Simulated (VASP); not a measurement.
# Cr (Im-3m) in VASP: a series of runs

Cr is run at these levels: PBE; tasks: single point.

Program: VASP 6.6.1. These are calculated values, not measurements. Logs are shortened: lines on timing, memory, paths and dates and some standing lists are left out, and cuts for length are marked.

## 1. The cell of the first run

It takes space group Im-3m (No. 229, cubic). Conventional cell: a = 2.790 Å, b = 2.790 Å, c = 2.790 Å, α = 90.00°, β = 90.00°, γ = 90.00°. Within 3.2 Å of Cr (site symmetry m-3m) lie 14 Cr at 2.42 to 2.79 Å.

## 2. Single point, PBE (volume scaled by 0.94)

Contents of INCAR:

```
ALGO = Fast
EDIFF = 1E-6
ENCUT = 520
GGA = PE
ISIF = 2
ISMEAR = 0
LASPH = T
LCHARG = F
LREAL = F
LWAVE = F
NBANDS = 12
NELM = 80
PREC = Accurate
SIGMA = 0.1
```

Contents of KPOINTS:

```
k-points
0
Gamma
  20 20 20
```

Contents of POSCAR:

```
Cr
1.0
   -1.3948473620      1.3948473620      1.3948473620
    1.3948473620     -1.3948473620      1.3948473620
    1.3948473620      1.3948473620     -1.3948473620
Cr
1
Direct
    0.0000000000      0.0000000000      0.0000000000
```

Potentials or basis: VASP PAW PBE potentials, release 64 (Cr_pv).

Started as:

```console
$ cat potpaw_PBE.64/Cr_pv/POTCAR > POTCAR
$ mpirun -np 1 vasp_std > vasp.out
```

OUTCAR:

```text
EDIFF = 1E-6
   ENCUT = 520
   GGA = PE
   ISIF = 2
   ISMEAR = 0
   LASPH = T
   LREAL = F
   NELM = 80
   PREC = Accurate

 ion  position               nearest neighbor table
   1  0.000  0.000  0.000-

  LATTYP: Found a body centered cubic cell.
 ALAT       =     2.7896947240

  Lattice vectors:

 A1 = (  -1.3948473620,   1.3948473620,   1.3948473620)
 A2 = (   1.3948473620,  -1.3948473620,   1.3948473620)
 A3 = (   1.3948473620,   1.3948473620,  -1.3948473620)

Analysis of symmetry for initial positions (statically):
=====================================================================
 Subroutine PRICEL returns:
 Original cell was already a primitive cell.

 Routine SETGRP: Setting up the symmetry group for a
 body centered cubic supercell.

 Subroutine GETGRP returns: Found 48 space group operations
 (whereof 48 operations were pure point group operations)
 out of a pool of 48 trial point group operations.

The static configuration has the point symmetry O_h .

Analysis of symmetry for dynamics (positions and initial velocities):
=====================================================================
 Subroutine PRICEL returns:
 Original cell was already a primitive cell.

 Routine SETGRP: Setting up the symmetry group for a
 body centered cubic supercell.

 Subroutine GETGRP returns: Found 48 space group operations
 (whereof 48 operations were pure point group operations)
 out of a pool of 48 trial point group operations.

The dynamic configuration has the point symmetry O_h .

 Subroutine INISYM returns: Found 48 space group operations
 (whereof 48 operations are pure point group operations),
 and found     1 'primitive' translations

----------------------------------------------------------------------------------------

                                     Primitive cell

  volume of cell :      10.8553

  direct lattice vectors                    reciprocal lattice vectors
    -1.394847362  1.394847362  1.394847362     0.000000000  0.358462161  0.358462161
     1.394847362 -1.394847362  1.394847362     0.358462161  0.000000000  0.358462161
     1.394847362  1.394847362 -1.394847362     0.358462161  0.358462161  0.000000000

  length of vectors
     2.415946500  2.415946500  2.415946500     0.506942050  0.506942050  0.506942050

  position of ions in fractional coordinates (direct lattice)
     0.000000000  0.000000000  0.000000000

  ion indices of the primitive-cell ions
   primitive index   ion index
                 1           1

[... 83 lines left out ...]
   NUPDOWN=      -1.0000    fix difference up-down
   EMIN   =  10.00;   EMAX   =-10.00  energy-range for DOS
   EFERMI =   0.00;   METHOD = LEGACY
   ISMEAR =     0;   SIGMA  =   0.10  broadening in eV -4-tet -1-fermi 0-gaus
   EFERMI_NEDOS =   21; number of points for ismear=-14 and -15
   IALGO  =     68    algorithm
   IMIX   =      4    mixing-type and parameters
     AMIX     =   0.40;   BMIX     =  1.00
     AMIX_MAG =   1.60;   BMIX_MAG =  1.00
  volume/ion in A,a.u.               =      10.86        73.25
  Fermi-wavevector in a.u.,A,eV,Ry     =   1.692733  3.198802 38.985404  2.865346
  Thomas-Fermi vector in A             =   2.774266
   LORBIT       =      0    0 simple, 1 ext, 2 COOP (PROOUT), +10 PAW based schemes
   GGA     = PE    functional components
   LHFCALC =     F    Hartree Fock is set to
   AEXX    =    0.0000 exact exchange contribution
   IVDW    =     0    specifies the selected vdW correction
   LEPSILON=     F    determine dielectric tensor
   LRPA    =     F    only Hartree local field effects (RPA)
 non-spin polarized calculation
 RMM-DIIS sequential band-by-band and
 Gauss-broadening in eV      SIGMA  =   0.10
  energy-cutoff  :      520.00
  volume of cell :       10.86
 maximum number of plane-waves:       321
 NGX is ok and might be reduce to    18
   NGX =  9   NGY =  9   NGZ =  9

 number of electron      12.0000011 magnetization

 Free energy of the ion-electron system (eV)
  ---------------------------------------------------
  ext. energy  EPLUGINS =         0.00000000
  ---------------------------------------------------
  free energy    TOTEN  =        -9.48337377 eV

  energy without entropy =       -9.48017258  energy(sigma->0) =       -9.48177318

 E-fermi :  11.9045     XC(G=0): -14.0385

 val. band max:       11.8915407907   @ k =   0.1000   0.0500   0.0500
 cond. band min:      11.9216218190   @ k =   0.1500   0.0500  -0.0000
 fundamental gap:      0.0300810282
 Fermi energy:        11.9045230358

 k-point     1 :       0.0000    0.0000    0.0000
  band No.  band energies     occupation
      1     -30.7531      2.00000
      2     -30.7531      2.00000
      3     -30.7531      2.00000
      4       3.8110      2.00000
      5      10.8896      2.00000
      6      10.8896      2.00000
      7      10.8896      2.00000
      8      13.1143      0.00000
      9      13.1143      0.00000
     10      19.0312      0.00000
     11      34.6707      0.00000
     12      34.6707      0.00000
[... 331 lines left out ...]
 k-point    24 :       0.2500    0.1000    0.0000
  band No.  band energies     occupation
      1     -31.5053      2.00000
      2     -30.9933      2.00000
      3     -30.7962      2.00000
      4       7.0701      2.00000
      5       9.7440      2.00000
      6      10.3560      2.00000
      7      12.7069      0.00000
      8      13.4286      0.00000
      9      13.8062      0.00000
     10      19.0302      0.00000
     11      27.7655      0.00000
     12      30.7392      0.00000

 [... further k-points ...]

------------------------ aborting loop because EDIFF is reached ----------------------------------------

  FORCE on cell =-STRESS in cart. coord.  units (eV):
  Direction    XX          YY          ZZ          XY          YZ          ZX
  --------------------------------------------------------------------------------------
  -------------------------------------------------------------------------------------
  Total        1.1986707      1.1986707      1.1986707     -0.0000000      0.0000000      0.0000000
  in kB      176.9173432    176.9173432    176.9173432     -0.0000000      0.0000000      0.0000000
  external PRESSURE =     176.9173432 kB  Pullay stress =       0.0000000 kB

 VOLUME and BASIS-vectors are now :
 -----------------------------------------------------------------------------
  energy-cutoff  :      520.00
  volume of cell :       10.86
      direct lattice vectors                 reciprocal lattice vectors
    -1.394847362  1.394847362  1.394847362     0.000000000  0.358462161  0.358462161
     1.394847362 -1.394847362  1.394847362     0.358462161  0.000000000  0.358462161
     1.394847362  1.394847362 -1.394847362     0.358462161  0.358462161  0.000000000

 POSITION                                       TOTAL-FORCE (eV/Angst)
 -----------------------------------------------------------------------------------
      0.00000      0.00000      0.00000        -0.000000      0.000000     -0.000000
 -----------------------------------------------------------------------------------
    total drift:                                0.000000     -0.000000      0.000000

  FREE ENERGIE OF THE ION-ELECTRON SYSTEM (eV)
  ---------------------------------------------------
  free  energy   TOTEN  =        -9.4833737731 eV

  energy  without entropy=       -9.4801725772  energy(sigma->0) =       -9.48177318
```

Wall time 30 s (1 thread of AMD EPYC 7R43 (Zen 3), shared host); peak memory 0.11 GiB.

What came out:

```yaml
Free_energy: -9.4834 eV
Pressure: 17.7 GPa
Band_gap_on_the_k_mesh: zero (band 6 reaches 14.55 eV, above the bottom of band 7 at 10.89 eV)
```

Levels at points of the mesh, in eV from the Fermi level:
```
           k point  band 3  band 4  band 5  band 6  band 7  band 8  band 9  band 10
(0.00, 0.00, 0.00)  -42.66   -8.09   -1.01   -1.01   -1.01    1.21    1.21     7.13
(0.50, 0.00, 0.00)  -42.67   -4.77   -2.70    1.22    1.27    1.59    3.08     7.12
(0.50, 0.50, 0.50)  -43.41   -4.73   -4.73    2.65    2.65    2.65    7.12    11.18
```

Caveat: the cell differs from its parent crystal (volume scaled by 0.94); the run has no spin polarisation. Spin polarisation is off, so any magnetic state and its effect on volume and gap are missing.

## 3. Single point, PBE (volume scaled by 0.97)

Contents of INCAR:

```
PREC = Accurate
ENCUT = 520
EDIFF = 1E-6
ISMEAR = 0
SIGMA = 0.1
LREAL = False
LASPH = True
NELM = 60
ALGO = Fast
ISIF = 2
LWAVE = False
LCHARG = False
GGA = PE
NBANDS = 12
```

Contents of KPOINTS:

```
Automatic mesh
0
Gamma
  20 20 20
```

Contents of POSCAR:

```
Cr
1.0
   -1.4095310448      1.4095310448      1.4095310448
    1.4095310448     -1.4095310448      1.4095310448
    1.4095310448      1.4095310448     -1.4095310448
Cr
1
Direct
    0.0000000000      0.0000000000      0.0000000000
```

Potentials or basis: VASP PAW PBE potentials, release 64 (Cr_pv).

Started as:

```console
$ cat potpaw_PBE.64/Cr_pv/POTCAR > POTCAR
$ mpirun -np 1 vasp_std > vasp.out
```

Wall time 28 s (1 thread of AMD EPYC 7R43 (Zen 3), shared host); peak memory 0.11 GiB.

It converged, with:

```
Free energy            : -9.5109 eV
Pressure               : 8.2 GPa
Band gap on the k mesh : zero (band 6 reaches 13.97 eV, above the bottom of band 7 at 10.47 eV)
```

Levels at points of the mesh, in eV from the Fermi level:
```csv
k point,band 2,band 3,band 4,band 5,band 6,band 7,band 8,band 9,band 10,band 11
"(0.00, 0.00, 0.00)",-42.70,-42.70,-7.99,-0.97,-0.97,-0.97,1.17,1.17,7.11,22.52
"(0.50, 0.00, 0.00)",-43.02,-42.71,-4.61,-2.58,1.17,1.18,1.53,2.94,7.10,10.28
"(0.50, 0.50, 0.50)",-43.39,-43.39,-4.52,-4.52,2.53,2.53,2.53,7.10,10.87,10.87
```

Caveat: the cell differs from its parent crystal (volume scaled by 0.97); the run has no spin polarisation. Spin polarisation is off, so any magnetic state and its effect on volume and gap are missing.

## 4. Single point, PBE

This run uses another cell than the first one, of 11.55 Å³/atom, 1.064 times its volume.

Contents of INCAR:

```
ALGO = Fast
EDIFF = 1E-6
ENCUT = 520
GGA = PE
ISIF = 2
ISMEAR = 0
LASPH = T
LCHARG = T
LELF = T
LREAL = F
LVHAR = T
LWAVE = F
NBANDS = 12
NELM = 60
PREC = Accurate
SIGMA = 0.1
```

Contents of KPOINTS:

```
k-points
0
Gamma
  20 20 20
```

Contents of POSCAR:

```
Cr
1.0
   -1.4239150081      1.4239150081      1.4239150081
    1.4239150081     -1.4239150081      1.4239150081
    1.4239150081      1.4239150081     -1.4239150081
Cr
1
Direct
    0.0000000000      0.0000000000      0.0000000000
```

Started as:

```console
$ cat potpaw_PBE.64/Cr_pv/POTCAR > POTCAR
$ mpirun -np 1 vasp_std > vasp.out
```

It took 30 s on 1 thread of AMD EPYC 7R43 (Zen 3), shared host; peak memory 0.1 GiB.

The run converged. Its results:

```
Free energy            : -9.5187 eV
Pressure               : -0.3 GPa
Band gap on the k mesh : zero (band 6 reaches 13.42 eV, above the bottom of band 7 at 10.06 eV)
```

Levels at points of the mesh, in eV from the Fermi level:
| k point | band 3 | band 4 | band 5 | band 6 | band 7 | band 8 | band 9 | band 10 |
| --- | --- | --- | --- | --- | --- | --- | --- | --- |
| (0.00, 0.00, 0.00) | -42.74 | -7.88 | -0.93 | -0.93 | -0.93 | 1.12 | 1.12 | 7.09 |
| (0.50, 0.00, 0.00) | -42.75 | -4.45 | -2.48 | 1.10 | 1.12 | 1.46 | 2.82 | 7.08 |
| (0.50, 0.50, 0.50) | -43.37 | -4.33 | -4.33 | 2.43 | 2.43 | 2.43 | 7.09 | 10.59 |

Caveat: the run has no spin polarisation. Spin polarisation is off, so any magnetic state and its effect on volume and gap are missing.

## 5. Summary

```csv
cell,gap on the mesh (eV),pressure (GPa)
"a = 2.416 Å, angles 109.5°, 1 atom",none,17.7
"a = 2.441 Å, angles 109.5°, 1 atom",none,8.2
"a = 2.466 Å, angles 109.5°, 1 atom",none,-0.3
```

Alike in all rows: task single point; level PBE; potentials or basis VASP PAW PBE potentials, release 64 (Cr_pv); no spin polarisation; k mesh 20 × 20 × 20; cutoff (eV) 520; smearing gaussian 0.1 eV.

Caveats: the run has no spin polarisation.

Absolute energies hang on the potentials; compare differences alone.
